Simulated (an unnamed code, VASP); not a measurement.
Two plane-wave programs on BaTe

```xyz
2
Lattice="0.0000 3.6384 3.5033 3.6384 0.0000 3.5033 3.6384 3.6384 0.0000" Properties=species:S:1:pos:R:3 pbc="T T T"
Ba    0.0000    0.0000    0.0000
Te    3.6384    3.6384    3.5033
```

Change from the starting cell: epitaxial_xy strain +3.0%.

Alike in both runs: task single point; functional HSE06; k mesh 4 × 4 × 4; no spin polarisation.

|  | VASP | unnamed code |
| --- | --- | --- |
| version | VASP 6.6.1 | unnamed code |
| potentials or method | VASP PAW PBE potentials, release 64 (Ba_sv, Te) | plane waves, PAW |
| plane-wave cutoff (eV) | 520 | 420 |
| occupations | gaussian, width 0.01 eV | fixed |
| valence electrons in the cell | 16 | 26 |

```tsv
	VASP	unnamed code	unnamed code less VASP
gap on the k mesh at the Fermi level (eV)	2.35	2.40	+0.046
pressure (GPa)	-1.3	-1.4	-0.17
traceless stress, the component that is largest in VASP (GPa)	1.27	1.21	-0.064
```

VASP's potentials hold 16 valence electrons a cell and the unnamed code's 26, so a difference there can come from the potentials and not from the codes. The unnamed code's warnings: stress exchange threshold loose, stress scf threshold loose.

Spin-orbit coupling is off throughout.

How long it took:

|  | VASP | unnamed code |
| --- | --- | --- |
| wall time | not given | 51 s |
| run on | 1 core | 4 threads |
| processor | Intel Xeon Platinum 8259CL (Skylake/Cascade Lake) | Arm Neoverse N1 |
| launch command | `mpirun -np 1 vasp_std > vasp.out` | `dft run input.yaml --threads 4 --pin off --max-ram 4608MiB --backend cpu --events-out ev --progress --plain --runs-dir out` |

Each run was timed once on a host shared with other jobs, which can slow it. A time includes anything else that the run computed. The unnamed code was a development build. These times show the scale of the cost.
